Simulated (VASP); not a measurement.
Ag2O: single point with PBE

The system is Ag2O.

```
Ag O
1.0
     4.71390    0.00000    0.00000
     0.00000    4.71390    0.00000
     0.00000    0.00000    4.71390
Ag O
4 2
Direct
  0.25000 0.25000 0.25000
  0.25000 0.75000 0.75000
  0.75000 0.75000 0.25000
  0.75000 0.25000 0.75000
  0.00000 0.00000 0.00000
  0.50000 0.50000 0.50000
```

```yaml
Program: VASP 6.6.1
Task: single point
Functional: PBE
Potentials_or_basis: VASP PAW PBE potentials, release 64 (Ag, O)
Cutoff: 600 eV
k_mesh: 4 × 4 × 4
Occupations: fermi-dirac, width 0.02 eV
Spin: no spin polarisation
Dipole_correction: no
Further_INCAR_settings: ALGO = Normal; EDIFF = 1e-06; NBANDS = 37
```

```
Pressure               : 5.0 GPa
Band gap on the k mesh : 0.04 eV
```

Levels at points of the mesh, in eV from the valence-band top:
| k point | band 26 | band 27 | band 28 | band 29 | band 30 | band 31 |
| --- | --- | --- | --- | --- | --- | --- |
| (0.00, 0.00, 0.00) | 0.00 | 0.00 | 0.00 | 0.04 | 2.00 | 2.00 |
| (0.50, 0.00, 0.00) | -1.63 | -0.48 | -0.48 | 2.10 | 2.10 | 4.74 |
| (0.50, 0.50, 0.00) | -1.65 | -0.83 | -0.83 | 2.10 | 2.10 | 3.75 |
| (0.50, 0.50, 0.50) | -0.70 | -0.70 | -0.70 | 2.55 | 2.55 | 2.55 |

Run time: 41 s on 1 thread of Intel(R) Xeon(R) 6975P-C (Granite Rapids), on a shared host, peak memory 0.25 GiB.

Caveat: the cell stands under pressure; semilocal functionals underestimate gaps, and a narrow one can read as zero.
